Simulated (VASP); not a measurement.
**C: single point with PBE**

System: C, a slab with vacuum.

```
CELL_PARAMETERS angstrom
1.58735 0.00000 0.00000
-0.79368 1.37469 0.00000
0.00000 0.00000 16.00000
ATOMIC_POSITIONS crystal
C 0.00000 0.00000 0.50000
```

This cell differs from its parent crystal: plane stretched by 0.92.

```
Program             : VASP 6.6.1
Task                : single point
Functional          : PBE
Potentials or basis : VASP PAW PBE potentials, release 64 (C)
Cutoff              : 520 eV
k mesh              : 21 × 21 × 1
Occupations         : fermi-dirac, width 0.03 eV
Spin                : no spin polarisation
```

```
Band gap on the k mesh : zero (bands 2 and 3 overlap by 0.52 eV)
```

Levels at points of the mesh, in eV from the Fermi level:
```tsv
k point	band 1	band 2	band 3	band 4	band 5	band 6
(0.00, 0.00, 0.00)	-24.58	-11.16	1.62	2.75	3.22	4.83
```

Wall time 13 s on 1 thread of Intel(R) Xeon(R) Platinum 8559C (Emerald Rapids) (shared host), peak memory 0.13 GiB.

Caveat: the cell differs from its parent crystal (plane stretched by 0.92).
